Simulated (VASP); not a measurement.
# WS2 in VASP: single point with PBEsol+D4

Aim: the single point of WS2 with PBEsol+D4.

Everything below comes from runs of VASP 6.6.1. Logs are shortened: lines on timing, memory, paths and dates and some standing lists are left out, and cuts for length are marked.

## Step 1: The cell of the first run

The cell holds a slab with vacuum, 12 atoms: a = 6.184 Å, b = 6.184 Å, c = 22.740 Å, α = 90.00°, β = 90.00°, γ = 120.00°.

## Step 2: Single point, PBEsol+D4

Input file INCAR:

```
  ALGO = Normal
  DIPOL = 0.5 0.5 0.399
  EDIFF = 1E-6
  ENCUT = 400
  GGA = PS
  GGA_COMPAT = False
  IDIPOL = 3
  ISIF = 2
  ISMEAR = 0
  IVDW = 13
  LASPH = True
  LCHARG = False
  LDIPOL = True
  LREAL = False
  LWAVE = False
  NBANDS = 64
  NELM = 120
  NELMDL = -8
  PREC = Accurate
  SIGMA = 0.04
```

Input file KPOINTS:

```
k-points
0
Gamma
  6 6 1
```

Input file POSCAR:

```
WS2
1.0
    6.1840498949      0.0000000000      0.0000000000
   -3.0920249475      5.3555443073      0.0000000000
    0.0000000000      0.0000000000     22.7400000000
S W
8 4
Direct
    0.3333333333      0.1666666667      0.3289439743
    0.3334197320      0.6659144031      0.3289572895
    0.8326547667      0.1650850653      0.3289448251
    0.8342418441      0.6659841577      0.3289431039
    0.3332854806      0.1676507571      0.4682342126
    0.3334244791      0.6659133190      0.4686696956
    0.8316702647      0.1640691914      0.4682392023
    0.8352696363      0.6660167537      0.4682250117
    0.1659336901      0.3328305394      0.3986606646
    0.1678098668      0.8333871747      0.3986595751
    0.6667387105      0.3325731929      0.3986159020
    0.6665019001      0.8315266273      0.3986610528
```

Potentials or basis: VASP PAW PBE potentials, release 64 (S, W_sv).

The run is started by

```bash
$ cat potpaw_PBE.64/S/POTCAR potpaw_PBE.64/W_sv/POTCAR > POTCAR
$ mpirun -np 1 vasp_std > vasp.out
```

OUTCAR:

```text
EDIFF = 1E-6
   ENCUT = 400
   GGA = PS
   ISIF = 2
   ISMEAR = 0
   IVDW = 13
   LASPH = True
   LREAL = False
   NELM = 120
   NELMDL = -8
   PREC = Accurate

 ion  position               nearest neighbor table
   1  0.333  0.167  0.329-  11 2.39  10 2.39   9 2.39
   2  0.333  0.666  0.329-  10 2.39  12 2.39   9 2.39
   3  0.833  0.165  0.329-  11 2.39   9 2.39  12 2.39
   4  0.834  0.666  0.329-  11 2.39  12 2.39  10 2.39
   5  0.333  0.168  0.468-   9 2.38  11 2.39  10 2.39
   6  0.333  0.666  0.469-  12 2.39   9 2.39  10 2.39
   7  0.832  0.164  0.468-  12 2.38  11 2.39   9 2.39
   8  0.835  0.666  0.468-  10 2.38  11 2.39  12 2.39
   9  0.166  0.333  0.399-   5 2.38   2 2.39   3 2.39   1 2.39   7 2.39   6 2.39  11 3.09  10 3.09
                            12 3.09  12 3.09  10 3.09  11 3.10
  10  0.168  0.833  0.399-   8 2.38   2 2.39   1 2.39   4 2.39   5 2.39   6 2.39  11 3.09   9 3.09
                            12 3.09  12 3.09   9 3.09  11 3.10
  11  0.667  0.333  0.399-   8 2.39   5 2.39   7 2.39   3 2.39   1 2.39   4 2.39  10 3.09   9 3.09
                            12 3.09  12 3.10   9 3.10  10 3.10
  12  0.667  0.832  0.399-   7 2.38   2 2.39   4 2.39   3 2.39   8 2.39   6 2.39  11 3.09  10 3.09
                             9 3.09   9 3.09  10 3.09  11 3.10

  LATTYP: Found a hexagonal cell.
 ALAT       =     6.1840498949
 C/A-ratio  =     3.6772018962

  Lattice vectors:

 A1 = (   6.1840498949,   0.0000000000,   0.0000000000)
 A2 = (  -3.0920249475,   5.3555443073,   0.0000000000)
 A3 = (   0.0000000000,   0.0000000000,  22.7400000000)

Analysis of symmetry for initial positions (statically):
=====================================================================
 Subroutine PRICEL returns:
 Original cell was already a primitive cell.

 Routine SETGRP: Setting up the symmetry group for a
 hexagonal supercell.

 Subroutine GETGRP returns: Found  1 space group operations
 (whereof  1 operations were pure point group operations)
 out of a pool of 24 trial point group operations.

The static configuration has the point symmetry C_1 .

Analysis of symmetry for dynamics (positions and initial velocities):
=====================================================================
 Subroutine PRICEL returns:
 Original cell was already a primitive cell.

 Routine SETGRP: Setting up the symmetry group for a
 hexagonal supercell.

 Subroutine GETGRP returns: Found  1 space group operations
 (whereof  1 operations were pure point group operations)
[... 135 lines left out ...]
   IMIX   =      4    mixing-type and parameters
     AMIX     =   0.40;   BMIX     =  1.00
     AMIX_MAG =   1.60;   BMIX_MAG =  1.00
  volume/ion in A,a.u.               =      62.76       423.53
  Fermi-wavevector in a.u.,A,eV,Ry     =   0.846182  1.599051  9.742089  0.716023
  Thomas-Fermi vector in A             =   1.961488
   LORBIT       =      0    0 simple, 1 ext, 2 COOP (PROOUT), +10 PAW based schemes
   GGA     = PS    functional components
   LHFCALC =     F    Hartree Fock is set to
   AEXX    =    0.0000 exact exchange contribution
   IVDW    =    13    specifies the selected vdW correction
   LEPSILON=     F    determine dielectric tensor
   LRPA    =     F    only Hartree local field effects (RPA)
 non-spin polarized calculation
 Gauss-broadening in eV      SIGMA  =   0.04
  energy-cutoff  :      400.00
  volume of cell :      753.12
 maximum number of plane-waves:     13698
   NGX = 21   NGY = 21   NGZ = 75

 dipolmoment           0.000000      0.000000     -0.000141 electrons x Angstroem

 number of electron     104.0000001 magnetization

 dipolmoment           0.000000      0.000000      0.000038 electrons x Angstroem

 Free energy of the ion-electron system (eV)
  ---------------------------------------------------
  ext. energy  EPLUGINS =         0.00000000
  ---------------------------------------------------
  free energy    TOTEN  =      -100.86280049 eV

  energy without entropy =     -100.86280049  energy(sigma->0) =     -100.86280049

 E-fermi :  -1.9357     XC(G=0):  -3.5140

 val. band max:       -2.1380833550   @ k =   0.3333   0.3333   0.0000
 cond. band min:      -0.2179707691   @ k =   0.3333   0.3333   0.0000
 fundamental gap:      1.9201125860
 Fermi energy:        -1.9357111525

 k-point     1 :       0.0000    0.0000    0.0000
  band No.  band energies     occupation
      1     -75.9814      2.00000
      2     -75.9562      2.00000
      3     -75.9562      2.00000
      4     -75.9551      2.00000
      5     -40.4932      2.00000
      6     -40.4932      2.00000
[... 1329 lines left out ...]
     63       1.0277      0.00000
     64       2.0997      0.00000

------------------------ aborting loop because EDIFF is reached ----------------------------------------

 vacuum level on the upper side and lower side of the slab       (xc-potential included)        -0.065        -0.058

  DFT-D4 for vdW energy calculation

  Edisp (eV):   -2.15171

  FORCE on cell =-STRESS in cart. coord.  units (eV):
  Direction    XX          YY          ZZ          XY          YZ          ZX
  --------------------------------------------------------------------------------------
  -------------------------------------------------------------------------------------
  Total       5.23958     5.23882     0.15119    -0.00025     0.00007    -0.00005
  in kB      11.14653    11.14493     0.32164    -0.00054     0.00014    -0.00010
  external pressure =        7.54 kB  Pullay stress =        0.00 kB

 VOLUME and BASIS-vectors are now :
 -----------------------------------------------------------------------------
  energy-cutoff  :      400.00
  volume of cell :      753.12
      direct lattice vectors                 reciprocal lattice vectors
     6.184049895  0.000000000  0.000000000     0.161706328  0.093361192  0.000000000
    -3.092024948  5.355544307  0.000000000     0.000000000  0.186722384  0.000000000
     0.000000000  0.000000000 22.740000000     0.000000000  0.000000000  0.043975374

 POSITION                                       TOTAL-FORCE (eV/Angst)
 -----------------------------------------------------------------------------------
      1.54601      0.89259      7.48019        -0.000328     -0.003547     -0.016592
      0.00286      3.56633      7.48049         0.000004     -0.000128     -0.024092
      4.63873      0.88412      7.48021         0.003429      0.001631     -0.016700
      3.09975      3.56671      7.48017        -0.003077      0.002068     -0.016252
      1.54267      0.89786     10.64765         0.053382     -0.064856      0.055138
      0.00289      3.56633     10.65755        -0.000650      0.000161     -0.076396
      4.63578      0.87868     10.64776         0.030018      0.077426      0.053648
      3.10601      3.56688     10.64744        -0.082735     -0.012724      0.058251
     -0.00298      1.78249      9.06554         0.024667     -0.003218     -0.000773
     -1.53911      4.46324      9.06552        -0.014967     -0.019838     -0.001464
      3.09482      1.78111      9.06453         0.000101     -0.000336     -0.013201
      1.55058      4.45328      9.06555        -0.009843      0.023361     -0.001569
 -----------------------------------------------------------------------------------
    total drift:                                0.000153     -0.000013      0.000936

  FREE ENERGIE OF THE ION-ELECTRON SYSTEM (eV)
  ---------------------------------------------------
  free  energy   TOTEN  =      -103.0145153107 eV

  energy  without entropy=     -103.0145153107  energy(sigma->0) =     -103.01451531

 vacuum level on the upper side and lower side of the slab         3.414         3.417
```

OSZICAR:

```text
N       E                     dE             d eps       ncg     rms          rms(c)
DAV:   1     0.875978938014E+03    0.87598E+03   -0.47548E+04  3216   0.108E+03
DAV:   2    -0.178142282524E+02   -0.89379E+03   -0.87825E+03  3472   0.296E+02
DAV:   3    -0.103386469246E+03   -0.85572E+02   -0.85018E+02  3080   0.915E+01
[... 20 lines left out ...]
DAV:  24    -0.100862784732E+03   -0.24690E-04   -0.52326E-07  2088   0.231E-03    0.155E-03
DAV:  25    -0.100862794760E+03   -0.10029E-04   -0.20481E-07  2064   0.120E-03    0.180E-03
DAV:  26    -0.100862798551E+03   -0.37909E-05   -0.85863E-08  1960   0.929E-04    0.104E-03
DAV:  27    -0.100862799642E+03   -0.10907E-05   -0.27568E-08  1736   0.586E-04    0.444E-04
DAV:  28    -0.100862800491E+03   -0.84902E-06   -0.26620E-08  1840   0.406E-04
   1 F= -.10301452E+03 E0= -.10301452E+03  d E =-.958880E-14
```

Wall time 41 min (1 thread of Intel Xeon 8259CL, shared host); peak memory 0.8 GiB.

What came out:

```yaml
Free_energy: -103.0145 eV
Largest_force: 0.102 eV/Å
Band_gap_on_the_k_mesh: 1.92 eV
Dispersion_energy_per_atom: -0.179 eV
```

Forces in eV/Å, atoms in the order of the input:
```
S    0.000 -0.004 -0.017
S    0.000  0.000 -0.024
S    0.003  0.002 -0.017
S   -0.003  0.002 -0.016
S    0.053 -0.065  0.055
S   -0.001  0.000 -0.076
S    0.030  0.077  0.054
S   -0.083 -0.013  0.058
W    0.025 -0.003 -0.001
W   -0.015 -0.020 -0.001
W    0.000  0.000 -0.013
W   -0.010  0.023 -0.002
```

Caveat: the PAW data sets were made with another functional, which shifts forces and pressure a little; spin-orbit coupling is left out, which moves the levels of the heavy elements.
